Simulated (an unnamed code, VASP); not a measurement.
## Two plane-wave programs on Si2B2W

File INCAR:

```
SYSTEM = Si2B2W
PREC = Accurate ; ENCUT = 600
EDIFF = 1E-6 ; ISMEAR = 0
SIGMA = 0.1 ; LREAL = .False.
LASPH = .True. ; NELM = 60
ALGO = Normal ; ISIF = 3
LWAVE = .False. ; LCHARG = .False.
GGA = PE ; IBRION = 2
NSW = 100 ; EDIFFG = -0.01
```

File KPOINTS:

```
regular mesh
0
Gamma
  12 12 6
  0 0 0
```

The input POSCAR:

```
Si2B2W
1.0
    3.0912168027      0.0000000000      0.0000000000
    0.0000000000      3.0912168027      0.0000000000
    0.0000000000      0.0000000000      6.0208942484
Si B W
2 2 1
Direct
    0.5000000000      0.5000000000      0.4008300486
    0.0000000000      0.0000000000      0.1450917811
    0.5000000000      0.0000000000      0.8919417728
    0.0000000000      0.5000000000      0.8919417728
    0.0000000000      0.0000000000      0.6076265947
```

Input for the unnamed code:

```yaml
crystal:
  lattice:
    - [3.0912168027, 0.0, 0.0]
    - [0.0, 3.0912168027, 0.0]
    - [0.0, 0.0, 6.0208942484]
  atoms:
    - { symbol: Si, position: [0.5, 0.5, 0.4008300486] }
    - { symbol: Si, position: [0.0, 0.0, 0.1450917811] }
    - { symbol: B, position: [0.5, 0.0, 0.8919417728] }
    - { symbol: B, position: [0.0, 0.5, 0.8919417728] }
    - { symbol: W, position: [0.0, 0.0, 0.6076265947] }
basis:
  ecutwfc: 420
kpoints:
  mp_grid: { grid: [12, 12, 6] }
hamiltonian:
  xc: pbe
scf:
  occupations: { method: gaussian, width: 0.1 }
output:
  forces: true
  stress: true
  eigenvalues: true
relax:
  adjacent_minimum: "off"
  f_tol: 0.01
  max_steps: 80
  cell: { stress_tol: 0.05 }
```

Alike in both runs: task relaxation of cell and atoms; functional PBE; k mesh 12 × 12 × 6; occupations gaussian, width 0.1 eV; no spin polarisation.

|  | VASP | unnamed code |
| --- | --- | --- |
| version | VASP 6.6.1 | unnamed code |
| potentials or method | VASP PAW PBE potentials, release 64 (Si, B, W_sv) | scalar-relativistic, plane waves, PAW |
| plane-wave cutoff (eV) | 600 | 420 |
| valence electrons in the cell | 28 | 28 |

VASP gave:

| Quantity | Value |
| --- | --- |
| gap on the k mesh at the Fermi level, each at its own relaxed structure (eV) | none |
| relaxed volume (Å³/atom) | 11.49 |
| relaxed length of the cell vector where the two differ most in proportion (Å) | 6.087 |

Q: Estimate the unnamed code's values.

A: gap on the k mesh at the Fermi level, each at its own relaxed structure (eV): none; relaxed volume (Å³/atom): 11.49; relaxed length of the cell vector where the two differ most in proportion (Å): 6.089.

A gap of «none» marks a metal or a gap that the smearing closes.

Neither program's run includes spin-orbit coupling.

How long it took:

- unnamed code: 133 s of wall time on 1 thread of an Arm Neoverse N1, started by `dft run input.yaml --threads 1 --pin off --max-ram 2560MiB --backend cpu --events-out ev --progress --plain --runs-dir out`.

Each run was timed once on a shared host, so it is rough. The unnamed code's time covers its whole relaxation, of 5 steps. The unnamed code was a development build.
